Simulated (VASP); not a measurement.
Input of a VASP 6.6.1 run:

INCAR

```
PREC = Accurate ; ENCUT = 600
EDIFF = 1E-6 ; ISMEAR = 0
SIGMA = 0.1 ; LREAL = F
LASPH = T ; NELM = 60
ALGO = Normal ; ISIF = 3
LWAVE = F ; LCHARG = F
GGA = PE ; IBRION = 2
NSW = 100 ; EDIFFG = -0.01
```

Contents of KPOINTS:

```
regular mesh
0
Gamma
  12 12 4
```

The input POSCAR:

```
Sn2P3
1.0
    3.5052357064      0.0000000000      0.0000000000
   -1.7526178532      3.0356231680      0.0000000000
    0.0000000000      0.0000000000     11.7236318023
Sn P
2 3
Direct
    0.3333333333      0.6666666667      0.1550877443
    0.6666666667      0.3333333333      0.8449122557
    0.0000000000      0.0000000000      0.0000000000
    0.3333333333      0.6666666667      0.5505539943
    0.6666666667      0.3333333333      0.4494460057
```

Potentials or basis: VASP PAW PBE potentials, release 64 (Sn_d, P).

Command:

```bash
$ cat potpaw_PBE.64/Sn_d/POTCAR potpaw_PBE.64/P/POTCAR > POTCAR
$ mpirun -np 1 vasp_std > vasp.out
```

Q: Predict the band gap on the k mesh.

A: Zero (an odd number of electrons rules out a gap without spin polarisation).

Q: Estimate the relaxed volume.

A: 24.82 Å³/atom.

Q: What does it give for the relaxed cell?

A: a = 3.419 Å, b = 3.419 Å, c = 12.259 Å, α = 90.00°, β = 90.00°, γ = 120.00°.

Forces in eV/Å, atoms in the order of the input:
```
Sn   0.000  0.000 -0.005
Sn   0.000  0.000  0.005
P    0.000  0.000  0.000
P    0.000  0.000 -0.004
P    0.000  0.000  0.004
```

Caveat: spin-orbit coupling is left out, which moves the levels of the heavy elements; an odd number of electrons without spin polarisation forces a metal; a magnetic or distorted state may lie lower.

Cost: the PBE cell relaxation behind this (5 atoms in its input) needed 14 min of wall time on one MPI rank of Intel Xeon 6975P-C (Granite Rapids). The host was shared with other jobs.
